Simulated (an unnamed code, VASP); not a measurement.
# PbS in VASP and in the unnamed code

```
Pb S
1.0
     0.00000    2.69344    2.69344
     2.69344    0.00000    2.69344
     2.69344    2.69344    0.00000
Pb S
1 1
Direct
  0.00000 0.00000 0.00000
  0.50000 0.50000 0.50000
```

Alike in both runs: task relaxation of cell and atoms; functional PBE; k mesh 13 × 13 × 13; occupations fermi-dirac, width 0.05 eV; no spin polarisation.

```csv
,VASP,unnamed code
version,VASP 6.6.1,unnamed code
potentials or method,"VASP PAW PBE potentials, release 64 (Pb_d, S)","PAW with the unnamed code's default frozen-core files, scalar-relativistic"
plane-wave cutoff (eV),600,420
valence electrons in the cell,20,20
```

|  | VASP | unnamed code | unnamed code less VASP |
| --- | --- | --- | --- |
| relaxed volume (Å³/atom) | 27.09 | 27.11 | +0.024 |
| relaxed cell length with the largest relative difference (Å) | 4.247 | 4.249 | +0.0012 |

Neither program's run includes spin-orbit coupling. Noted on VASP's run: the volume moved by over 15 %.

Cost of the runs:

- unnamed code: 19 s of wall time on 1 thread of an Arm Neoverse V2, started by `dft run input.yaml --threads 1 --pin off --max-ram 3584MiB --backend cpu --events-out ev --progress --plain --runs-dir out`.

Each time is that of a single run on a shared host, so it is rough. The unnamed code's time covers its whole relaxation, of 8 steps. The unnamed code was a development build.
